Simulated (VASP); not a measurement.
Be, 6 atoms in the cell. It takes space group P2/m (No. 10, monoclinic). Conventional cell: a = 3.143 Å, b = 3.017 Å, c = 5.299 Å, α = 90.00°, β = 101.50°, γ = 90.00°. Within 2.9 Å of Be (site symmetry 2/m) lie 12 Be at 2.18 to 2.31 Å. Within 2.5 Å of Be (site symmetry m) lie 11 Be at 1.90 to 2.49 Å. Within 2.7 Å of Be (site symmetry m) lie 11 Be at 2.03 to 2.49 Å. Within 2.9 Å of Be (site symmetry 2/m) lie 12 Be at 2.17 to 2.47 Å. 

* Program: VASP 6.6.1
* Task: relaxation of cell and atoms
* Functional: PBE
* Potentials or basis: VASP PAW PBE potentials, release 64 (Be)
* Cutoff: 600 eV
* k mesh: 6 × 6 × 4
* Occupations: gaussian, width 0.1 eV
* Spin: no spin polarisation
* Dipole correction: no
* Further INCAR settings: ALGO = Normal; EDIFF = 1e-07; IBRION = 2; EDIFFG = -0.04; NSW = 90; ISIF = 3

Potentials or basis: VASP PAW PBE potentials, release 64 (Be).

Launch:

```bash
$ cat potpaw_PBE.64/Be/POTCAR > POTCAR
$ mpirun -np 1 vasp_std > vasp.out
```

Hardware: 1 thread of Intel(R) Xeon(R) Processor (Emerald Rapids), with other jobs on the host.

Q: How long does it take, and how much memory?

A: Wall time 3.7 min on 1 thread of Intel(R) Xeon(R) Processor (Emerald Rapids) (shared host), peak memory 0.18 GiB. Counts: scf iterations 87, k points 56, ion steps 11.
